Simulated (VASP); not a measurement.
Mg2Zn3O:

```
CELL_PARAMETERS angstrom
2.90000 0.00000 0.00000
-1.45000 2.51147 0.00000
0.00000 0.00000 22.80000
ATOMIC_POSITIONS crystal
Mg 0.66667 0.33333 0.55250
Mg 0.33333 0.66667 0.44750
Mg 0.33333 0.66667 0.05250
Mg 0.66667 0.33333 0.94750
Zn 0.00000 0.00000 0.84500
Zn 0.33333 0.66667 0.75000
Zn 0.00000 0.00000 0.65500
Zn 0.00000 0.00000 0.34500
Zn 0.66667 0.33333 0.25000
Zn 0.00000 0.00000 0.15500
O 0.00000 0.00000 0.50000
O 0.00000 0.00000 0.00000
```

| Item | Value |
| --- | --- |
| Program | VASP 6.6.1 |
| Task | relaxation of cell and atoms |
| Functional | PBE |
| Potentials or basis | VASP PAW PBE potentials, release 64 (Mg, Zn, O) |
| Cutoff | 600 eV |
| k mesh | 6 × 6 × 1 |
| Occupations | gaussian, width 0.2 eV |
| Spin | no spin polarisation |

At the start: pressure 6.2 GPa; volume 13.84 Å³/atom.

Q: Where does the relaxation end?

A: Over 8 steps the energy falls by 52.7 meV/atom and the volume is 14.81 Å³/atom (+7.0 %); space group P6_3/mmc (No. 194, to 0.1 Å) before and after.

Step by step:
```csv
step,energy change (eV),largest force (eV/Å),pressure (GPa),volume (Å³)
1,0.0000,1.3225,6.21,166.06
2,-0.4447,0.3528,-0.81,179.25
3,-0.4451,0.3581,-1.02,179.76
4,-0.5427,0.3531,-0.63,179.06
5,-0.5825,0.3073,-0.11,178.21
6,-0.6128,0.2011,0.03,177.65
7,-0.6281,0.0722,0.21,176.93
8,-0.6328,0.0339,-0.19,177.69
```

Final structure:
```
Mg Zn O
1.0
     3.03471    0.00000    0.00000
    -1.51735    2.62814    0.00000
     0.00000    0.00000   22.27920
Mg Zn O
4 6 2
Direct
  0.66667 0.33333 0.55698
  0.33333 0.66667 0.44302
  0.33333 0.66667 0.05698
  0.66667 0.33333 0.94302
  0.00000 0.00000 0.84019
  0.33333 0.66667 0.75000
  0.00000 0.00000 0.65981
  0.00000 0.00000 0.34019
  0.66667 0.33333 0.25000
  0.00000 0.00000 0.15981
  0.00000 0.00000 0.50000
  0.00000 0.00000 0.00000
```

Caveat: the k points lie up to 0.40 Å⁻¹ apart in the final cell, too coarse for converged energies and pressures of a metal; the relaxation stopped at a loose force limit of 0.08 eV/Å, so its end isn't a converged minimum.

The PBE cell relaxation behind this (12 atoms in its input) took 15 min of wall time on one MPI rank of Intel Xeon Platinum 8488C (Sapphire Rapids). Command: `mpirun -np 1 vasp_std > vasp.out`. The host was shared with other jobs.
